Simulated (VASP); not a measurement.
Here is a VASP 6.6.1 calculation.

File INCAR:

```
SYSTEM = Ti25O47
  PREC = Accurate
  ENCUT = 520
  EDIFF = 1E-6
  ISMEAR = -1
  SIGMA = 0.05
  LREAL = Auto
  LASPH = .TRUE.
  NELM = 120
  ALGO = Normal
  ISIF = 2
  LWAVE = .FALSE.
  LCHARG = .FALSE.
  GGA = PS
  NBANDS = 333
  NELECT = 580.0
  ISYM = 0
  GGA_COMPAT = .FALSE.
```

File KPOINTS:

```
Automatic mesh
0
Gamma
  1 1 1
  0.25 0.25 0.25
```

File POSCAR:

```
Ti25O47
1.0
    9.1828280000      0.0000000000      0.0000000000
    0.0000000000      9.1828280000      0.0000000000
    0.0000000000      0.0000000000      8.8166120000
Ti O
25 47
Direct
    0.9961620000      0.0221270000      0.0048170000
    0.9949390000      0.9809690000      0.3252410000
    0.0249780000      0.0033330000      0.6691040000
    0.0002630000      0.4928110000      0.9985230000
    0.0031370000      0.5037150000      0.3287410000
    0.9999800000      0.4932020000      0.6633630000
    0.5050060000      0.9995970000      0.9987250000
    0.4997210000      0.0000590000      0.3330000000
    0.4968120000      0.9873810000      0.6641470000
    0.5066420000      0.5100240000      0.9856740000
    0.4838680000      0.5124850000      0.2996660000
    0.4114820000      0.5828090000      0.6624670000
    0.2543920000      0.2485020000      0.1612800000
    0.2516980000      0.2459570000      0.4866830000
    0.2658550000      0.2574630000      0.8304210000
    0.2475510000      0.7646160000      0.1639590000
    0.2392150000      0.7525020000      0.4918050000
    0.2312030000      0.7557920000      0.8451960000
    0.7442300000      0.2620280000      0.1702840000
    0.7778690000      0.2201670000      0.4916260000
    0.7588050000      0.2316820000      0.8417730000
    0.7445100000      0.7436280000      0.1732660000
    0.7449450000      0.7360940000      0.5088400000
    0.7690840000      0.7608690000      0.8454540000
    0.5964870000      0.3970170000      0.6740540000
    0.1554710000      0.1563590000      0.9939760000
    0.1586780000      0.1519280000      0.3300860000
    0.1614770000      0.1535450000      0.6640020000
    0.1427570000      0.6568650000      0.0026740000
    0.1428990000      0.6591760000      0.3253710000
    0.1696790000      0.6378510000      0.6663120000
    0.6624720000      0.1377640000      0.0055930000
    0.6500380000      0.1566750000      0.3360260000
    0.6401130000      0.1728000000      0.6535650000
    0.6578220000      0.6539500000      0.9950910000
    0.6526630000      0.6395620000      0.3286170000
    0.6310100000      0.6108550000      0.6415280000
    0.3520350000      0.3510240000      0.9961230000
    0.3583780000      0.3462860000      0.3324480000
    0.3750950000      0.3650780000      0.6634440000
    0.3384760000      0.8602770000      0.0007420000
    0.3414630000      0.8567510000      0.3277680000
    0.3575570000      0.8317250000      0.6635660000
    0.8631310000      0.3333740000      0.0031920000
    0.8449500000      0.3485460000      0.3371510000
    0.8247870000      0.3596320000      0.6539910000
    0.8513820000      0.8523640000      0.0024970000
    0.8488970000      0.8391430000      0.3336140000
    0.8437310000      0.8358140000      0.6626150000
    0.1042160000      0.4030600000      0.1677240000
    0.0999810000      0.3978000000      0.4980210000
    0.1007050000      0.3973930000      0.8259840000
    0.0948810000      0.9078320000      0.1577220000
    0.1015070000      0.9023090000      0.4972350000
    0.0947330000      0.9046210000      0.8345430000
    0.5997860000      0.4025160000      0.1630580000
    0.6219010000      0.3822260000      0.8758440000
    0.5960400000      0.8954640000      0.1682020000
    0.6006530000      0.8981870000      0.4959970000
    0.6020770000      0.8996630000      0.8280560000
    0.4086010000      0.1013550000      0.1623440000
    0.4019350000      0.0936730000      0.5004610000
    0.4070210000      0.0986010000      0.8290140000
    0.3940850000      0.6045970000      0.1533390000
    0.3927780000      0.6091480000      0.4560740000
    0.3914930000      0.6256730000      0.8664840000
    0.9039920000      0.0982070000      0.1752910000
    0.9104340000      0.0834250000      0.5002480000
    0.9070870000      0.0925610000      0.8196350000
    0.8991410000      0.5897750000      0.1622630000
    0.9063940000      0.5978930000      0.4994340000
    0.9031090000      0.5937500000      0.8304110000
```

Potentials or basis: VASP PAW PBE potentials, release 64 (Ti_sv, O).

Run with:

```sh
$ cat potpaw_PBE.64/Ti_sv/POTCAR potpaw_PBE.64/O/POTCAR > POTCAR
$ mpirun -np 1 vasp_std > vasp.out
```

Problem. Predict the largest force.

Solution. 0.312 eV/Å.

Forces in eV/Å, atoms in the order of the input:
```
Ti  -0.033  0.046 -0.075
Ti   0.054  0.007  0.027
Ti  -0.024 -0.092 -0.199
Ti   0.013  0.025 -0.007
Ti  -0.004 -0.031  0.005
Ti   0.016  0.029  0.000
Ti  -0.039 -0.064  0.000
Ti   0.016 -0.017 -0.047
Ti   0.020  0.068 -0.013
Ti   0.015 -0.046 -0.006
Ti   0.100 -0.137  0.156
Ti  -0.056  0.077  0.033
Ti  -0.003  0.037  0.049
Ti  -0.015  0.020 -0.021
Ti  -0.050 -0.015  0.044
Ti  -0.023 -0.022  0.001
Ti   0.065  0.080 -0.123
Ti  -0.040 -0.025 -0.173
Ti   0.043 -0.064  0.007
Ti  -0.122  0.068 -0.060
Ti   0.043 -0.096  0.058
Ti   0.011 -0.014 -0.046
Ti   0.044  0.025 -0.109
Ti  -0.070 -0.088 -0.093
Ti   0.088  0.001 -0.300
O   -0.021 -0.059 -0.043
O   -0.082 -0.060  0.002
O   -0.001 -0.014  0.042
O   -0.039 -0.046  0.023
O   -0.015 -0.011 -0.007
O    0.026 -0.029 -0.033
O    0.033  0.021 -0.023
O    0.004 -0.009 -0.003
O   -0.049  0.033  0.075
O   -0.056 -0.048 -0.023
O   -0.056 -0.079  0.055
O   -0.087 -0.029  0.059
O    0.056  0.075 -0.028
O    0.074  0.020  0.024
O    0.055  0.032 -0.046
O    0.055  0.060 -0.011
O    0.018  0.010  0.034
O   -0.008 -0.085 -0.048
O   -0.003 -0.025 -0.063
O    0.015  0.045  0.042
O   -0.016 -0.026  0.033
O    0.098  0.083  0.075
O    0.005  0.035  0.017
O    0.081  0.083  0.016
O    0.006 -0.028 -0.004
O    0.010 -0.007  0.008
O    0.033 -0.026  0.019
O   -0.014 -0.018 -0.046
O   -0.061  0.005  0.121
O    0.011  0.063  0.222
O   -0.069  0.078 -0.022
O   -0.025  0.025  0.089
O    0.005  0.031 -0.005
O    0.001 -0.033  0.039
O    0.054 -0.034  0.025
O   -0.004 -0.011  0.010
O   -0.025  0.028  0.020
O   -0.001  0.022  0.003
O   -0.012  0.070 -0.105
O   -0.092  0.042  0.022
O    0.031 -0.020  0.153
O   -0.029  0.018  0.034
O    0.090 -0.003  0.046
O    0.006 -0.001  0.051
O   -0.015  0.032  0.003
O   -0.042  0.005  0.029
O    0.006  0.012  0.010
```

Caveat: the cell carries a net charge on a neutralising background, which shifts energy and pressure; the PAW data sets were made with another functional, which shifts forces and pressure a little.

Cost: a run of the PBEsol single point behind this (72 atoms in its input) took 53 min of wall time on one MPI rank of Intel Xeon Platinum 8488C (Sapphire Rapids). The host was shared with other jobs.
